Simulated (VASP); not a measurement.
A run of VASP 6.6.1 is set up as follows.

File INCAR:

```
GGA = PE
ISMEAR = 0
SIGMA = 0.03
LWAVE = F
LCHARG = F
ISIF = 0
NSW = 120
PREC = Accurate
LASPH = T
LREAL = F
ALGO = Normal
EDIFF = 1E-7
NELM = 120
GGA_COMPAT = F
IBRION = 2
EDIFFG = -0.002
NELMIN = 4
ENCUT = 520
EFERMI = MIDGAP
NELMDL = -8
```

The input KPOINTS:

```
k-points
0
Gamma
  1 1 1
```

Contents of POSCAR:

```
PbS
1.0
    9.0000000000      0.0000000000      0.0000000000
    0.0000000000      9.0000000000      0.0000000000
    0.0000000000      0.0000000000     12.0000000000
S Pb
1 1
Direct
    0.4959110000      0.5032870000      0.4108750000
    0.4985430000      0.4981150000      0.5992580000
```

Potentials or basis: VASP PAW PBE potentials, release 64 (S, Pb_d).

Launch:

```bash
$ cat potpaw_PBE.64/S/POTCAR potpaw_PBE.64/Pb_d/POTCAR > POTCAR
$ mpirun -np 1 vasp_gam > vasp.out
```

Problem. Predict the gap between the frontier levels.

Solution. 2.87 eV.

Problem. What does it give for the energy gained by relaxing?

Solution. 11.7 meV/atom.

Step by step:
```csv
step,energy change (eV),largest force (eV/Å)
1,0.0000,0.9829
2,-0.0059,0.7478
3,-0.0235,0.0015
```

Caveat: the cell differs from its parent crystal (atoms moved at random); spin-orbit coupling is left out, which moves the levels of the heavy elements.

The PBE relaxation behind this (2 atoms in its input) took 3.7 min (wall time) on one MPI rank of Intel Xeon Platinum 8488C (Sapphire Rapids). The host was shared, so the time is rough.
